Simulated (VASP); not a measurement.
# GdN3H6 in VASP: single point with PBE+U

Aim: the single point of GdN3H6 with PBE+U.

Everything below comes from runs of VASP 6.6.1. Logs are shortened: lines on timing, memory, paths and dates and some standing lists are left out, and cuts for length are marked.

### 1 The cell of the first run

The cell holds a molecule in a box, 10 atoms: a = 13.910 Å, b = 14.670 Å, c = 9.640 Å, α = 90.00°, β = 90.00°, γ = 90.00°.

### 2 Single point, PBE+U, non-collinear spin, typed start, spin-orbit coupling

The input, INCAR:

```
  PREC = Accurate
  ENCUT = 520
  EDIFF = 1E-6
  ISMEAR = 0
  SIGMA = 0.01
  LREAL = F
  LASPH = T
  NELM = 150
  ALGO = Normal
  ISIF = 2
  LWAVE = F
  LCHARG = F
  MAGMOM = 0 0 7 0 0 0 0 0 0 0 0 0 0 0 0 0 0 0 0 0 0 0 0 0 0 0 0 0 0 0
  LORBIT = 11
  LSORBIT = T
  GGA_COMPAT = F
  LORBMOM = T
  LMAXMIX = 6
  LDAU = T
  LDAUTYPE = 2
  LDAUL = 3 -1 -1
  LDAUU = 5 0 0
  LDAUJ = 0 0 0
  LDAUPRINT = 1
  GGA = PE
  NBANDS = 59
```

The input, KPOINTS:

```
regular mesh
0
Gamma
  1 1 1
```

The input, POSCAR:

```
GdH6N3
1.0
   13.9100000000      0.0000000000      0.0000000000
    0.0000000000     14.6700000000      0.0000000000
    0.0000000000      0.0000000000      9.6400000000
Gd N H
1 3 6
Direct
    0.4762149500      0.4996612100      0.5157769700
    0.6326168200      0.5007177900      0.4828143200
    0.3968217100      0.6289816000      0.5271960600
    0.3963457900      0.3706646200      0.5018381700
    0.6768188400      0.5561554200      0.4769668000
    0.6763839000      0.4458404900      0.4668049800
    0.3240409800      0.6371990500      0.5329678400
    0.4240366600      0.6935562400      0.5222489600
    0.3235082700      0.3623060700      0.5052064300
    0.4234004300      0.3067484700      0.4864937800
```

Potentials or basis: VASP PAW PBE potentials, release 64 (Gd, N, H).

Command:

```sh
cat potpaw_PBE.64/Gd/POTCAR potpaw_PBE.64/N/POTCAR potpaw_PBE.64/H/POTCAR > POTCAR
mpirun -np 1 vasp_ncl > vasp.out
```

OUTCAR:

```text
PREC = Accurate
   ENCUT = 520
   EDIFF = 1E-6
   ISMEAR = 0
   LREAL = F
   LASPH = T
   NELM = 150
   ISIF = 2
   LORBIT = 11
   LSORBIT = T
   GGA = PE

 ion  position               nearest neighbor table
   1  0.476  0.500  0.516-   3 2.20   4 2.20   2 2.20
   2  0.633  0.501  0.483-   6 1.02   5 1.02   1 2.20
   3  0.397  0.629  0.527-   7 1.02   8 1.02   1 2.20
   4  0.396  0.371  0.502-   9 1.02  10 1.02   1 2.20
   5  0.677  0.556  0.477-   2 1.02
   6  0.676  0.446  0.467-   2 1.02
   7  0.324  0.637  0.533-   3 1.02
   8  0.424  0.694  0.522-   3 1.02
   9  0.324  0.362  0.505-   4 1.02
  10  0.423  0.307  0.486-   4 1.02

  LATTYP: Found a simple orthorhombic cell.
 ALAT       =     9.6400000000
 B/A-ratio  =     1.4429460581
 C/A-ratio  =     1.5217842324

  Lattice vectors:

 A1 = (   0.0000000000,   0.0000000000,   9.6400000000)
 A2 = (  13.9100000000,   0.0000000000,   0.0000000000)
 A3 = (   0.0000000000,  14.6700000000,   0.0000000000)

Analysis of symmetry for initial positions (statically):
=====================================================================
 Subroutine PRICEL returns:
 Original cell was already a primitive cell.

 Routine SETGRP: Setting up the symmetry group for a
 simple orthorhombic supercell.

 Subroutine GETGRP returns: Found  1 space group operations
 (whereof  1 operations were pure point group operations)
 out of a pool of  8 trial point group operations.

The static configuration has the point symmetry C_1 .

Analysis of symmetry for dynamics (positions and initial velocities):
=====================================================================
 Subroutine PRICEL returns:
 Original cell was already a primitive cell.

 Routine SETGRP: Setting up the symmetry group for a
 simple orthorhombic supercell.

 Subroutine GETGRP returns: Found  1 space group operations
 (whereof  1 operations were pure point group operations)
 out of a pool of  8 trial point group operations.

The dynamic configuration has the point symmetry C_1 .

Analysis of structural, dynamic, and magnetic symmetry:
=====================================================================
 Subroutine PRICEL returns:
 Original cell was already a primitive cell.

 Routine SETGRP: Setting up the symmetry group for a
 simple orthorhombic supercell.

 Subroutine GETGRP returns: Found  1 space group operations
 (whereof  1 operations were pure point group operations)
 out of a pool of  8 trial point group operations.

The overall configuration has the point symmetry C_1 .

 Subroutine INISYM returns: Found  1 space group operations
 (whereof  1 operations are pure point group operations),
 and found     1 'primitive' translations

----------------------------------------------------------------------------------------

                                     Primitive cell

  volume of cell :    1967.1355

  direct lattice vectors                    reciprocal lattice vectors
    13.910000000  0.000000000  0.000000000     0.071890726  0.000000000  0.000000000
     0.000000000 14.670000000  0.000000000     0.000000000  0.068166326  0.000000000
     0.000000000  0.000000000  9.640000000     0.000000000  0.000000000  0.103734440

  length of vectors
    13.910000000 14.670000000  9.640000000     0.071890726  0.068166326  0.103734440
[... 266 lines left out ...]
     0.000000000 14.670000000  0.000000000     0.000000000  0.068166326  0.000000000
     0.000000000  0.000000000  9.640000000     0.000000000  0.000000000  0.103734440

 POSITION                                       TOTAL-FORCE (eV/Angst)
 -----------------------------------------------------------------------------------
      6.62415      7.33003      4.97209        -0.002398     -0.006244      0.009336
      8.79970      7.34553      4.65433        -0.040555      0.001927     -0.002575
      5.51979      9.22716      5.08217         0.024635     -0.023865     -0.027270
      5.51317      5.43765      4.83772         0.023398      0.032993     -0.010745
      9.41455      8.15880      4.59796         0.003521      0.078733      0.006698
      9.40850      6.54048      4.50000         0.005863     -0.080642     -0.004996
      4.50741      9.34771      5.13781        -0.074150     -0.034276      0.010390
      5.89835     10.17447      5.03448         0.064721      0.034300      0.008779
      4.50000      5.31503      4.87019        -0.073730      0.035609      0.014008
      5.88950      4.50000      4.68980         0.068694     -0.038535     -0.003626
 -----------------------------------------------------------------------------------
    total drift:                                0.000365      0.000093      0.001791

  FREE ENERGIE OF THE ION-ELECTRON SYSTEM (eV)
  ---------------------------------------------------
  free  energy   TOTEN  =       -60.7837825184 eV

  energy  without entropy=      -60.7837825184  energy(sigma->0) =      -60.78378252

 orbital moment (x)

 # of ion     p       d       f       tot
 ------------------------------------------------
  1        -0.000  -0.000  -0.000  -0.000
  2        -0.000   0.000   0.000  -0.000
  3         0.000   0.000   0.000   0.000
  4         0.000   0.000   0.000   0.000
  5         0.000   0.000   0.000   0.000
  6         0.000   0.000   0.000   0.000
  7         0.000   0.000   0.000   0.000
  8         0.000   0.000   0.000   0.000
  9         0.000   0.000   0.000   0.000
 10        -0.000   0.000   0.000  -0.000
 ------------------------------------------------
           -0.000  -0.000  -0.000  -0.000

 orbital moment (y)

 # of ion     p       d       f       tot
 ------------------------------------------------
  1         0.000   0.000   0.000   0.000
  2        -0.000   0.000   0.000  -0.000
  3         0.000   0.000   0.000   0.000
  4         0.000   0.000   0.000   0.000
  5        -0.000   0.000   0.000  -0.000
  6        -0.000   0.000   0.000  -0.000
  7        -0.000   0.000   0.000  -0.000
  8         0.000   0.000   0.000   0.000
  9        -0.000   0.000   0.000  -0.000
 10        -0.000   0.000   0.000  -0.000
 ------------------------------------------------
           -0.000   0.000   0.000   0.000

 orbital moment (z)

 # of ion     p       d       f       tot
 ------------------------------------------------
  1        -0.011  -0.005   0.019   0.003
  2        -0.000   0.000   0.000  -0.000
  3        -0.000   0.000   0.000  -0.000
  4        -0.000   0.000   0.000  -0.000
  5         0.000   0.000   0.000   0.000
  6         0.000   0.000   0.000   0.000
  7         0.000   0.000   0.000   0.000
  8         0.000   0.000   0.000   0.000
  9         0.000   0.000   0.000   0.000
 10         0.000   0.000   0.000   0.000
 ------------------------------------------------
           -0.011  -0.005   0.019   0.003

 Spin-Orbit-Coupling matrix elements

 Ion:    1  E_soc:     -1.2362065
 l=   1
     0.0000000    -0.1621963    -0.1629717
    -0.1621963     0.0000000    -0.1621944
    -0.1629717    -0.1621944     0.0000000
 l=   2
     0.0000000    -0.0003737     0.0000000    -0.0003783    -0.0022678
    -0.0003737     0.0000000    -0.0008594    -0.0003612    -0.0003694
     0.0000000    -0.0008594     0.0000000    -0.0008575     0.0000000
    -0.0003783    -0.0003612    -0.0008575     0.0000000    -0.0003735
    -0.0022678    -0.0003694     0.0000000    -0.0003735     0.0000000
 l=   3
     0.0000000    -0.0065595     0.0000000     0.0000000     0.0000000    -0.0065597    -0.0019763
    -0.0065595     0.0000000    -0.0108522     0.0000000    -0.0108515    -0.0010099    -0.0065581
     0.0000000    -0.0108522     0.0000000    -0.0260038    -0.0002618    -0.0108532     0.0000000
     0.0000000     0.0000000    -0.0260038     0.0000000    -0.0260014     0.0000000     0.0000000
[... 169 lines left out ...]
 l=   2
     0.0000000     0.0000000     0.0000000     0.0000000     0.0000000
     0.0000000     0.0000000     0.0000000     0.0000000     0.0000000
     0.0000000     0.0000000     0.0000000     0.0000000     0.0000000
     0.0000000     0.0000000     0.0000000     0.0000000     0.0000000
     0.0000000     0.0000000     0.0000000     0.0000000     0.0000000
 l=   3
     0.0000000     0.0000000     0.0000000     0.0000000     0.0000000     0.0000000     0.0000000
     0.0000000     0.0000000     0.0000000     0.0000000     0.0000000     0.0000000     0.0000000
     0.0000000     0.0000000     0.0000000     0.0000000     0.0000000     0.0000000     0.0000000
     0.0000000     0.0000000     0.0000000     0.0000000     0.0000000     0.0000000     0.0000000
     0.0000000     0.0000000     0.0000000     0.0000000     0.0000000     0.0000000     0.0000000
     0.0000000     0.0000000     0.0000000     0.0000000     0.0000000     0.0000000     0.0000000
     0.0000000     0.0000000     0.0000000     0.0000000     0.0000000     0.0000000     0.0000000

 total charge

# of ion       s       p       d       f       tot
--------------------------------------------------
    1        2.032   5.653   0.596   6.993  15.274
    2        1.230   2.650   0.000   0.000   3.881
    3        1.230   2.650   0.000   0.000   3.881
    4        1.230   2.650   0.000   0.000   3.881
    5        0.639   0.083   0.000   0.000   0.722
    6        0.639   0.083   0.000   0.000   0.722
    7        0.639   0.083   0.000   0.000   0.722
    8        0.639   0.082   0.000   0.000   0.721
    9        0.639   0.083   0.000   0.000   0.722
   10        0.639   0.083   0.000   0.000   0.722
--------------------------------------------------
tot          9.558  14.099   0.596   6.993  31.246

 magnetization (x)

# of ion       s       p       d       f       tot
--------------------------------------------------
    1       -0.000  -0.000   0.000   0.010   0.010
    2       -0.000   0.000   0.000   0.000  -0.000
    3       -0.000  -0.000   0.000   0.000  -0.000
    4       -0.000  -0.000   0.000   0.000  -0.000
    5       -0.000   0.000   0.000   0.000  -0.000
    6       -0.000   0.000   0.000   0.000  -0.000
    7        0.000  -0.000   0.000   0.000   0.000
    8       -0.000  -0.000   0.000   0.000  -0.000
    9       -0.000  -0.000   0.000   0.000  -0.000
   10        0.000  -0.000   0.000   0.000   0.000
--------------------------------------------------
tot         -0.000  -0.000   0.000   0.010   0.010

 magnetization (y)

# of ion       s       p       d       f       tot
--------------------------------------------------
    1       -0.000  -0.000   0.000   0.031   0.031
    2       -0.000  -0.000   0.000   0.000  -0.000
    3       -0.000  -0.000   0.000   0.000  -0.000
    4       -0.000  -0.000   0.000   0.000  -0.000
    5        0.000  -0.000   0.000   0.000   0.000
    6       -0.000  -0.000   0.000   0.000  -0.000
    7        0.000  -0.000   0.000   0.000   0.000
    8       -0.000  -0.000   0.000   0.000  -0.000
    9       -0.000  -0.000   0.000   0.000  -0.000
   10        0.000  -0.000   0.000   0.000   0.000
--------------------------------------------------
tot         -0.000  -0.001   0.000   0.031   0.031

 magnetization (z)

# of ion       s       p       d       f       tot
--------------------------------------------------
    1       -0.004  -0.082   0.061   6.843   6.817
    2       -0.004  -0.021   0.000   0.000  -0.025
    3       -0.004  -0.021   0.000   0.000  -0.025
    4       -0.004  -0.021   0.000   0.000  -0.025
    5       -0.000  -0.000   0.000   0.000  -0.000
    6       -0.000  -0.000   0.000   0.000  -0.000
    7       -0.000  -0.000   0.000   0.000  -0.000
    8       -0.000  -0.000   0.000   0.000  -0.000
    9       -0.000  -0.000   0.000   0.000  -0.000
   10       -0.000  -0.000   0.000   0.000  -0.000
--------------------------------------------------
tot         -0.018  -0.146   0.061   6.843   6.739
```

It took 56 min on 1 thread of Intel Xeon 6975P-C (Granite Rapids), shared host; peak memory 4.9 GiB.

Results:

| Property | Result |
| --- | --- |
| Free energy | -60.7838 eV |
| Largest force | 0.083 eV/Å |
| Net moment | 6.96 μB per cell |
| Valence electrons inside the program's atomic spheres | Gd 15.27; N 3.88; H 0.72 |

Forces in eV/Å, atoms in the order of the input:
```
Gd  -0.002 -0.006  0.009
N   -0.041  0.002 -0.003
N    0.025 -0.024 -0.027
N    0.023  0.033 -0.011
H    0.004  0.079  0.007
H    0.006 -0.081 -0.005
H   -0.074 -0.034  0.010
H    0.065  0.034  0.009
H   -0.074  0.036  0.014
H    0.069 -0.039 -0.004
```

Moments on the atoms (μB; x, y, z):
```
Gd   0.01  0.03  6.82
N    0.00  0.00 -0.03
N    0.00  0.00 -0.03
N    0.00  0.00 -0.03
H    0.00  0.00  0.00
H    0.00  0.00  0.00
H    0.00  0.00  0.00
H    0.00  0.00  0.00
H    0.00  0.00  0.00
H    0.00  0.00  0.00
```
